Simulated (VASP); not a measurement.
# ZrS2 in VASP: further runs, part 2 of 2

VASP 6.6.1. The steps go on from the part before.

### 4 Single point, PBE+D3(BJ) (layers slid over each other)

File INCAR:

```
PREC = Accurate
ENCUT = 400
EDIFF = 1E-6
ISMEAR = 0
SIGMA = 0.05
LREAL = False
LASPH = True
NELM = 120
ALGO = Normal
ISIF = 2
LWAVE = False
LCHARG = False
LDIPOL = True
IDIPOL = 3
DIPOL = 0.5 0.5 0.392
GGA = PE
IVDW = 12
NBANDS = 33
GGA_COMPAT = False
NELMDL = -8
```

File KPOINTS:

```
Automatic mesh
0
Gamma
  9 9 1
```

File POSCAR:

```
ZrS2
1.0
    3.6492441831      0.0000000000      0.0000000000
   -1.8246220916      3.1603381672      0.0000000000
    0.0000000000      0.0000000000     23.3346168787
Zr S
2 4
Direct
    0.0000000000      0.0000000000      0.2553568482
    0.3333333333      0.6666666667      0.5277979374
    0.3333333333      0.6666666667      0.3178671618
    0.6666666667      0.3333333333      0.1928465345
    0.6666666667      1.3333333333      0.5903082511
    1.0000000000      1.0000000000      0.4652876238
```

Potentials or basis: VASP PAW PBE potentials, release 64 (Zr_sv, S).

Command:

```console
$ cat potpaw_PBE.64/Zr_sv/POTCAR potpaw_PBE.64/S/POTCAR > POTCAR
$ mpirun -np 1 vasp_std > vasp.out
```

OUTCAR:

```text
PREC = Accurate
   ENCUT = 400
   EDIFF = 1E-6
   ISMEAR = 0
   LREAL = False
   LASPH = True
   NELM = 120
   ISIF = 2
   GGA = PE
   IVDW = 12
   NELMDL = -8
 IVDW          = 12

 ion  position               nearest neighbor table
   1  0.000  0.000  0.255-   3 2.56   3 2.56   3 2.56   4 2.56   4 2.56   4 2.56
   2  0.333  0.667  0.528-   6 2.56   6 2.56   6 2.56   5 2.56   5 2.56   5 2.56
   3  0.333  0.667  0.318-   1 2.56   1 2.56   1 2.56
   4  0.667  0.333  0.193-   1 2.56   1 2.56   1 2.56
   5  0.667  0.333  0.590-   2 2.56   2 2.56   2 2.56
   6  0.000  0.000  0.465-   2 2.56   2 2.56   2 2.56

  LATTYP: Found a hexagonal cell.
 ALAT       =     3.6492441831
 C/A-ratio  =     6.3943698223

  Lattice vectors:

 A1 = (   3.6492441831,   0.0000000000,   0.0000000000)
 A2 = (  -1.8246220916,   3.1603381672,   0.0000000000)
 A3 = (   0.0000000000,   0.0000000000,  23.3346168787)

Analysis of symmetry for initial positions (statically):
=====================================================================
 Subroutine PRICEL returns:
 Original cell was already a primitive cell.

 Routine SETGRP: Setting up the symmetry group for a
 hexagonal supercell.

 Subroutine GETGRP returns: Found 12 space group operations
 (whereof  6 operations were pure point group operations)
 out of a pool of 24 trial point group operations.

The static configuration has the point symmetry C_3v.
 The point group associated with its full space group is D_3d.

Analysis of symmetry for dynamics (positions and initial velocities):
=====================================================================
 Subroutine PRICEL returns:
 Original cell was already a primitive cell.

 Routine SETGRP: Setting up the symmetry group for a
 hexagonal supercell.

 Subroutine GETGRP returns: Found 12 space group operations
 (whereof  6 operations were pure point group operations)
 out of a pool of 24 trial point group operations.

The dynamic configuration has the point symmetry C_3v.
 The point group associated with its full space group is D_3d.

 Subroutine INISYM returns: Found 12 space group operations
 (whereof  6 operations are pure point group operations),
 and found     1 'primitive' translations

----------------------------------------------------------------------------------------

                                     Primitive cell

  volume of cell :     269.1145

  direct lattice vectors                    reciprocal lattice vectors
     3.649244183  0.000000000  0.000000000     0.274029347  0.158210917  0.000000000
    -1.824622092  3.160338167  0.000000000     0.000000000  0.316421834  0.000000000
     0.000000000  0.000000000 23.334616879     0.000000000  0.000000000  0.042854785

  length of vectors
     3.649244183  3.649244183 23.334616879     0.316421834  0.316421834  0.042854785

  position of ions in fractional coordinates (direct lattice)
     0.000000000  0.000000000  0.255356848
     0.333333333  0.666666667  0.527797937
     0.333333333  0.666666667  0.317867162
     0.666666667  0.333333333  0.192846534
     0.666666667  0.333333333  0.590308251
     0.000000000  0.000000000  0.465287624

  ion indices of the primitive-cell ions
   primitive index   ion index
                 1           1
                 2           2
[... 46 lines left out ...]
   number of dos      NEDOS =    301   number of ions     NIONS =      6
   total plane-waves  NPLWV =  92160
   dimension x,y,z NGX =    24 NGY =   24 NGZ =  160
   dimension x,y,z NGXF=    48 NGYF=   48 NGZF=  320
   ions per type =               2   4
   NGX,Y,Z   is equivalent  to a cutoff of  10.93, 10.93, 11.40 a.u.
   NGXF,Y,Z  is equivalent  to a cutoff of  21.87, 21.87, 22.80 a.u.
 SYSTEM =  unknown system
   PREC   = accura    normal or accurate (medium, high low for compatibility)
   ISTART =      0    job   : 0-new  1-cont  2-samecut
   ICHARG =      2    charge: 1-file 2-atom 10-const
   ISPIN  =      1    spin polarized calculation?
   LNONCOLLINEAR =      F non collinear calculations
   LSORBIT =      F    spin-orbit coupling
   LASPH  =      T    aspherical Exc in radial PAW
   ENCUT  =  400.0 eV  29.40 Ry    5.42 a.u.   5.95  5.95 38.05*2*pi/ulx,y,z
   NELM   =    120;   NELMIN=  2; NELMDL= -8     # of ELM steps
   EDIFF  = 0.1E-05   stopping-criterion for ELM
   LREAL  =      F    real-space projection
   EDIFFG = 0.1E-04   stopping-criterion for IOM
   NSW    =      0    number of steps for IOM
   IBRION =     -1    ionic relax: 0-MD 1-quasi-New 2-CG
   NFREE  =      0    steps in history (QN), initial steepest desc. (CG)
   ISIF   =      2    stress and relaxation
   ISYM   =      2    0-nonsym 1-usesym 2-fastsym
   POTIM  = 0.5000    time-step for ionic-motion
   TEBEG  =    0.0;   TEEND  =   0.0 temperature during run
   PSTRESS=    0.0 pullay stress
   NELECT =      48.0000    total number of electrons
   NUPDOWN=      -1.0000    fix difference up-down
   EMIN   =  10.00;   EMAX   =-10.00  energy-range for DOS
   EFERMI =   0.00;   METHOD = LEGACY
   ISMEAR =     0;   SIGMA  =   0.05  broadening in eV -4-tet -1-fermi 0-gaus
   EFERMI_NEDOS =   21; number of points for ismear=-14 and -15
   IALGO  =     38    algorithm
   IMIX   =      4    mixing-type and parameters
     AMIX     =   0.40;   BMIX     =  1.00
     AMIX_MAG =   1.60;   BMIX_MAG =  1.00
  volume/ion in A,a.u.               =      44.85       302.68
  Fermi-wavevector in a.u.,A,eV,Ry     =   0.921530  1.741439 11.554309  0.849218
  Thomas-Fermi vector in A             =   2.046957
   LORBIT       =      0    0 simple, 1 ext, 2 COOP (PROOUT), +10 PAW based schemes
   GGA     = PE    functional components
   LHFCALC =     F    Hartree Fock is set to
   AEXX    =    0.0000 exact exchange contribution
   IVDW    =    12    specifies the selected vdW correction
   LEPSILON=     F    determine dielectric tensor
   LRPA    =     F    only Hartree local field effects (RPA)
 non-spin polarized calculation
 Gauss-broadening in eV      SIGMA  =   0.05
  energy-cutoff  :      400.00
  volume of cell :      269.11
 maximum number of plane-waves:      4938
 NGX is ok and might be reduce to    24
   NGX = 11   NGY = 11   NGZ = 77

 dipolmoment           0.000000      0.000000      0.000001 electrons x Angstroem

 number of electron      48.0000011 magnetization

 dipolmoment           0.000000      0.000000     -0.000002 electrons x Angstroem

 Free energy of the ion-electron system (eV)
  ---------------------------------------------------
  ext. energy  EPLUGINS =         0.00000000
  ---------------------------------------------------
  free energy    TOTEN  =       -42.84974521 eV

  energy without entropy =      -42.84974521  energy(sigma->0) =      -42.84974521

 E-fermi :  -0.5033     XC(G=0):  -5.3067

 val. band max:       -0.8594581025   @ k =   0.0000   0.0000   0.0000
 cond. band min:       0.1819937831   @ k =   0.4444   0.0000   0.0000
 fundamental gap:      1.0414518856
 Fermi energy:        -0.5032712234

 k-point     1 :       0.0000    0.0000    0.0000
  band No.  band energies     occupation
      1     -49.7280      2.00000
      2     -49.7280      2.00000
      3     -27.7957      2.00000
      4     -27.7956      2.00000
      5     -27.6360      2.00000
      6     -27.6360      2.00000
[... 421 lines left out ...]
     32       4.4847      0.00000
     33       4.4849      0.00000

------------------------ aborting loop because EDIFF is reached ----------------------------------------

 vacuum level on the upper side and lower side of the slab       (xc-potential included)        -0.126        -0.127

 Edisp (eV)   -1.69142

 E8    (eV) :    -0.7405

  FORCE on cell =-STRESS in cart. coord.  units (eV):
  Direction    XX          YY          ZZ          XY          YZ          ZX
  --------------------------------------------------------------------------------------
  -------------------------------------------------------------------------------------
  Total      -0.30024    -0.30024    -0.62401     0.00000     0.00000    -0.00000
  in kB      -1.78747    -1.78747    -3.71507     0.00000     0.00000    -0.00000
  external pressure =       -2.43 kB  Pullay stress =        0.00 kB

 VOLUME and BASIS-vectors are now :
 -----------------------------------------------------------------------------
  energy-cutoff  :      400.00
  volume of cell :      269.11
      direct lattice vectors                 reciprocal lattice vectors
     3.649244183  0.000000000  0.000000000     0.274029347  0.158210917  0.000000000
    -1.824622092  3.160338167  0.000000000     0.000000000  0.316421834  0.000000000
     0.000000000  0.000000000 23.334616879     0.000000000  0.000000000  0.042854785

 POSITION                                       TOTAL-FORCE (eV/Angst)
 -----------------------------------------------------------------------------------
      0.00000      0.00000      5.95865         0.000000     -0.000000      0.045596
     -0.00000      2.10689     12.31596        -0.000000      0.000000     -0.045596
     -0.00000      2.10689      7.41731        -0.000000      0.000000      0.058928
      1.82462      1.05345      4.50000        -0.000000     -0.000000      0.002681
      1.82462      1.05345     13.77462         0.000000      0.000000     -0.002681
      0.00000      0.00000     10.85731         0.000000      0.000000     -0.058928
 -----------------------------------------------------------------------------------
    total drift:                                0.000000     -0.000000     -0.000065

  FREE ENERGIE OF THE ION-ELECTRON SYSTEM (eV)
  ---------------------------------------------------
  free  energy   TOTEN  =       -44.5411677181 eV

  energy  without entropy=      -44.5411677181  energy(sigma->0) =      -44.54116772

 vacuum level on the upper side and lower side of the slab         5.425         5.425
```

Run time: 1.8 min. Hardware: 1 thread of Intel Xeon 8259CL, shared host; peak memory 0.32 GiB.

Results:

```yaml
Free_energy: -44.5412 eV
Largest_force: 0.059 eV/Å
Band_gap_on_the_k_mesh: 1.04 eV (least direct gap 1.67 eV)
Dispersion_energy_per_atom: -0.282 eV
```

Forces on the atoms (eV/Å):
```
Zr   0.000  0.000  0.046
Zr   0.000  0.000 -0.046
S    0.000  0.000  0.059
S    0.000  0.000  0.003
S    0.000  0.000 -0.003
S    0.000  0.000 -0.059
```

Caveat: the cell differs from its parent crystal (layers slid over each other).

### 5 Single point, PBE+D3(BJ)

File INCAR:

```
SYSTEM = ZrS2
  ALGO = Normal
  DIPOL = 0.5 0.5 0.392
  EDIFF = 1E-6
  ENCUT = 400
  GGA = PE
  GGA_COMPAT = .False.
  IDIPOL = 3
  ISIF = 2
  ISMEAR = 0
  IVDW = 12
  LASPH = .True.
  LCHARG = .False.
  LDIPOL = .True.
  LREAL = .False.
  LWAVE = .False.
  NBANDS = 33
  NELM = 120
  NELMDL = -8
  PREC = Accurate
  SIGMA = 0.05
```

File KPOINTS:

```
k-points
0
Gamma
  9 9 1
  0 0 0
```

File POSCAR:

```
ZrS2
1.0
    3.6492441831      0.0000000000      0.0000000000
   -1.8246220916      3.1603381672      0.0000000000
    0.0000000000      0.0000000000     23.3346168787
Zr S
2 4
Direct
    0.0000000000      0.0000000000      0.2553568482
    0.0000000000      1.0000000000      0.5277979374
    0.3333333333      0.6666666667      0.3178671618
    0.6666666667      0.3333333333      0.1928465345
    0.3333333333      1.6666666667      0.5903082511
    0.6666666667      1.3333333333      0.4652876238
```

Command:

```console
$ cat potpaw_PBE.64/Zr_sv/POTCAR potpaw_PBE.64/S/POTCAR > POTCAR
$ mpirun -np 1 vasp_std > vasp.out
```

Run time: 1.7 min. Hardware: 1 thread of Intel Xeon 8259CL, shared host; peak memory 0.32 GiB.

The run converged. Its results:

- Free energy: -44.5483 eV
- Largest force: 0.078 eV/Å
- Band gap on the k mesh: 1.08 eV (least direct gap 1.67 eV)
- Dispersion energy per atom: -0.282 eV

Forces on the atoms (eV/Å):
```
Zr   0.000  0.000  0.050
Zr   0.000  0.000 -0.050
S    0.000  0.000  0.078
S    0.000  0.000  0.001
S    0.000  0.000 -0.001
S    0.000  0.000 -0.078
```

Levels at points of the mesh, in eV from the valence-band top:
| k point | band 20 | band 21 | band 22 | band 23 | band 24 | band 25 | band 26 | band 27 | band 28 | band 29 |
| --- | --- | --- | --- | --- | --- | --- | --- | --- | --- | --- |
| (0.00, 0.00, 0.00) | -0.58 | -0.03 | -0.03 | 0.00 | 0.00 | 1.67 | 1.67 | 1.68 | 1.68 | 2.49 |

### 6 Summary

```tsv
cell	gap on the mesh (eV)	largest force (eV/Å)
as given, atomic positions A	1.04	0.04
as given, atomic positions B	1.08	0.08
as given, atomic positions C	1.04	0.06
```

Alike in all rows: task single point; level PBE+D3(BJ); potentials or basis VASP PAW PBE potentials, release 64 (Zr_sv, S); no spin polarisation; k mesh 9 × 9 × 1; cutoff (eV) 400; smearing gaussian 0.05 eV.

Total energies depend on the potentials used, so only differences within one code and one set of settings carry meaning.
